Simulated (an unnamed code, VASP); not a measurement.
**Two plane-wave programs on MgF2**

```
CELL_PARAMETERS angstrom
0.00000 2.49941 2.49941
2.49941 0.00000 2.49941
2.49941 2.49941 0.00000
ATOMIC_POSITIONS crystal
Mg 0.00000 0.00000 0.00000
F 0.25000 0.25000 0.25000
F 0.75000 0.75000 0.75000
```

Alike in both runs: functional PBE; k mesh 11 × 11 × 11; occupations fermi-dirac, width 0.08 eV; no spin polarisation.

The unnamed code relaxed the structure, and its values are those at the end. VASP's run is a single point on that final structure, the one shown.

|  | VASP | unnamed code |
| --- | --- | --- |
| version | VASP 6.6.1 | unnamed code |
| potentials or method | VASP PAW PBE potentials, release 64 (Mg, F) | PAW with the unnamed code's default frozen-core files, scalar-relativistic |
| plane-wave cutoff (eV) | 600 | 420 |
| valence electrons in the cell | 16 | 24 |

The unnamed code gave:

```
gap on the k mesh at the Fermi level (eV) : 6.20
pressure (GPa)                            : 0.0
```

What did VASP give for the same quantities?

gap on the k mesh at the Fermi level (eV): 6.16; pressure (GPa): -1.1.

VASP's potentials hold 16 valence electrons a cell and the unnamed code's 24, so a difference there can come from the potentials and not from the codes.

Cost of the runs:

- unnamed code: 11 s of wall time on 1 thread of an Intel Xeon Platinum 8488C (Sapphire Rapids), started by `dft run input.yaml --threads 1 --pin off --max-ram 3072MiB --backend cpu --events-out ev --progress --plain --runs-dir out`.

Each time is that of a single run on a host shared with other jobs, which can slow it. The unnamed code's time covers its whole relaxation, of 9 steps. The unnamed code was a development build.
